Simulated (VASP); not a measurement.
A run of VASP 6.6.1 is set up as follows.

The input INCAR:

```
PREC = Accurate
ENCUT = 500
EDIFF = 1E-6
ISMEAR = 1
SIGMA = 0.05
LREAL = False
LASPH = True
NELM = 120
ALGO = Normal
ISIF = 2
LWAVE = False
LCHARG = True
GGA = PS
LELF = True
LVHAR = True
NBANDS = 11
GGA_COMPAT = False
```

Contents of KPOINTS:

```
Automatic mesh
0
Gamma
  12 12 12
```

POSCAR

```
Ba
1.0
    0.0000000000      3.0973275310      3.0973275310
    3.0973275310      0.0000000000      3.0973275310
    3.0973275310      3.0973275310      0.0000000000
Ba
1
Direct
    0.0000000000      0.0000000000      0.0000000000
```

Potentials or basis: VASP PAW PBE potentials, release 64 (Ba_sv).

Command:

```sh
$ cat potpaw_PBE.64/Ba_sv/POTCAR > POTCAR
$ mpirun -np 1 vasp_std > vasp.out
```

(1) What does it give for the band gap on the k mesh?

(2) What does it give for the pressure?

## Answers

(1) zero (bands 5 and 6 overlap by 0.40 eV).

(2) 0.0 GPa.

Caveat: the PAW data sets were made with another functional, which shifts forces and pressure a little; spin-orbit coupling is left out, which moves the levels of the heavy elements.

Run time: the PBEsol single point behind this took 18 s of wall time on one MPI rank of Intel Xeon (Emerald Rapids). The host was shared with other jobs.
